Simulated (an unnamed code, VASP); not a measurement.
**One calculation of TiS2, two programs**

Contents of INCAR:

```
SYSTEM = TiS2
ALGO = Normal ; DIPOL = 0.5 0.5 0.626
EDIFF = 1E-6 ; ENCUT = 400
GGA = PS ; GGA_COMPAT = .FALSE.
IDIPOL = 3 ; ISIF = 2
ISMEAR = 0 ; IVDW = 12
LASPH = .TRUE. ; LCHARG = .FALSE.
LDIPOL = .TRUE. ; LREAL = .FALSE.
LWAVE = .FALSE. ; NBANDS = 19
NELM = 120 ; NELMDL = -8
PREC = Accurate ; SIGMA = 0.04
```

Contents of KPOINTS:

```
k-points
0
G
  12 12 1
  0 0 0
```

POSCAR

```
TiS2
1.0
    3.2803609098      0.0000000000      0.0000000000
   -1.6401804549      2.8408758815      0.0000000000
    0.0000000000      0.0000000000     24.4200000000
S Ti
2 1
Direct
    0.3333333333      0.6666666667      0.5667247941
    0.0000000000      0.0000000000      0.6853288477
    0.6666666667      0.3333333333      0.6260406395
```

Input for the unnamed code:

```yaml
crystal:
  lattice:
    - [3.2803623271, 0.0, 0.0]
    - [-1.6401811636, 2.8408771088, 0.0]
    - [0.0, 0.0, 24.42]
  atoms:
    - { symbol: S, position: [0.3333333333, 0.6666666667, 0.5667247904] }
    - { symbol: Ti, position: [0.6666666667, 0.3333333333, 0.6260406136] }
    - { symbol: S, position: [0.0, 0.0, 0.6853287968] }
basis:
  ecutwfc: 420
kpoints:
  mp_grid: { grid: [12, 12, 1] }
hamiltonian:
  xc: pbesol
  dispersion: d3bj
  pseudopotentials: { kind: paw, paw: { folder: soft_1 } }
scf:
  occupations: { method: gaussian, width: 0.04 }
  n_extra_bands: 7
  max_iter: 160
output:
  forces: true
  eigenvalues: true
  write_density: true
  write_potential: true
  elf: true
  volumetric_format: npy
efield:
  axis: 3
  dipole_correction: true
```

Alike in both runs: task single point; functional PBEsol; dispersion D3(BJ); k mesh 12 × 12 × 1; occupations gaussian, width 0.04 eV; no spin polarisation.

|  | VASP | unnamed code |
| --- | --- | --- |
| version | VASP 6.6.1 | unnamed code |
| potentials or method | VASP PAW PBE potentials, release 64 (S, Ti_sv), cutoff 400 eV | scalar-relativistic, plane waves, PAW |
| valence electrons in the cell | 24 | 24 |

|  | VASP | unnamed code | unnamed code less VASP |
| --- | --- | --- | --- |
| gap on the k mesh at the Fermi level (eV) | none | none | - |
| rms of the force components (eV/Å) | 0.013 | 0.003 | -0.0099 |

VASP's potentials were made for PBE, not for PBEsol, and the unnamed code warns of the same on its side. A gap of «none» marks a metal or a gap that the smearing closes.

Run times:

- unnamed code: 4.3 s of wall time on 2 threads of an Intel Xeon Platinum 8488C (Sapphire Rapids), started by `dft run input.yaml --threads 2 --pin off --max-ram 5120MiB --backend cpu --events-out ev --progress --plain --runs-dir out`.

Each time is that of a single run on a host shared with other jobs, which can slow it. A run may also have computed things that aren't shown. The unnamed code was a development build. These times show the scale of the cost.
